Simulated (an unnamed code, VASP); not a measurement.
**Fe in VASP and in the unnamed code**

File INCAR:

```
ALGO = Normal ; EDIFF = 1E-6
ENCUT = 520 ; GGA = PE
GGA_COMPAT = F ; ISIF = 2
ISMEAR = -1 ; LASPH = T
LCHARG = T ; LMAXMIX = 4
LORBIT = 11 ; LORBMOM = T
LREAL = F ; LSORBIT = T
LVHAR = T ; LWAVE = F
MAGMOM = 0 0 3 ; NBANDS = 19
NELM = 150 ; PREC = Accurate
SIGMA = 0.05
```

File KPOINTS:

```
k-points
0
Gamma
  20 20 20
```

Contents of POSCAR:

```
Fe
1.0
   -1.4390000000      1.4390000000      1.4390000000
    1.4390000000     -1.4390000000      1.4390000000
    1.4390000000      1.4390000000     -1.4390000000
Fe
1
Direct
    0.0000000000      0.0000000000      0.0000000000
```

Input for the unnamed code:

```yaml
crystal:
  lattice:
    - [-1.439, 1.439, 1.439]
    - [1.439, -1.439, 1.439]
    - [1.439, 1.439, -1.439]
  atoms:
    - { symbol: Fe, position: [0.0, 0.0, 0.0], spin: 3.0 }
magnetization:
  noncollinear: true
  spin_orbit: true
kpoints:
  mp_grid: { grid: [20, 20, 20] }
  band_path:
    path:
      - [0.0, 0.0, 0.0]
      - [0.5, -0.5, 0.5]
      - [0.0, 0.0, 0.5]
      - [0.0, 0.0, 0.0]
      - [0.25, 0.25, 0.25]
      - [0.5, -0.5, 0.5]
      - [0.25, 0.25, 0.25]
      - [0.0, 0.0, 0.5]
    npoints: 5
scf:
  occupations: { method: fermi_dirac, width: 0.05 }
hamiltonian:
  xc: pbe
  pseudopotentials: { kind: all_electron, lapw: { basis_error: 0.00025 } }
output:
  forces: true
  stress: true
  eigenvalues: true
```

Alike in both runs: task single point; functional PBE; k mesh 20 × 20 × 20; occupations fermi-dirac, width 0.05 eV; non-collinear spin, spin-orbit coupling.

|  | VASP | unnamed code |
| --- | --- | --- |
| version | VASP 6.6.1 | unnamed code |
| potentials or method | VASP PAW PBE potentials, release 64 (Fe), cutoff 520 eV | all-electron LAPW |

|  | VASP | unnamed code | unnamed code less VASP |
| --- | --- | --- | --- |
| pressure (GPa) | -8.1 | -8.4 | -0.35 |
| net moment per atom (μB) | 2.27 | 2.24 | -0.028 |

The unnamed code ran all-electron here, and VASP with PAW potentials. The unnamed code's warnings: stability check not made.
